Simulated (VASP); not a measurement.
Here is a VASP 6.6.1 calculation.

Contents of INCAR:

```
SYSTEM = CsI
PREC = Accurate
ENCUT = 520
EDIFF = 1E-7
ISMEAR = 0
SIGMA = 0.05
LREAL = .FALSE.
LASPH = .TRUE.
NELM = 100
ALGO = Normal
ISIF = 2
LWAVE = .FALSE.
LCHARG = .TRUE.
GGA = PE
LELF = .TRUE.
LVHAR = .TRUE.
NBANDS = 15
```

KPOINTS

```
Automatic mesh
0
G
  6 6 6
  0 0 0
```

POSCAR

```
CsI
1.0
    4.2013640000      0.0000000000      0.0000000000
    0.0000000000      4.2013640000      0.0000000000
    0.0000000000      0.0000000000      4.7493680000
Cs I
1 1
Direct
    0.0000000000      0.0000000000      0.0000000000
    0.5000000000      0.5000000000      0.5000000000
```

Potentials or basis: VASP PAW PBE potentials, release 64 (Cs_sv, I).

Launch:

```sh
$ cat potpaw_PBE.64/Cs_sv/POTCAR potpaw_PBE.64/I/POTCAR > POTCAR
$ mpirun -np 1 vasp_std > vasp.out
```

**Question.** Estimate the pressure.

**Answer.** 3.1 GPa.

**Question.** What does it give for the band gap on the k mesh?

**Answer.** 3.34 eV, indirect (least direct gap 3.43 eV).

Stress tensor (GPa, compression positive):
```
3.91 0.00 0.00
0.00 3.91 0.00
0.00 0.00 1.52
```

Caveat: the cell differs from its parent crystal (strain -0.080 along x and y, +0.040 along z); spin-orbit coupling is left out, which moves the levels of the heavy elements. A k mesh can miss the band edges.

Cost: the PBE single point behind this (2 atoms in its input) took 49 s of wall time on one MPI rank of Intel Xeon 8259CL. The host was shared, so the time is rough.
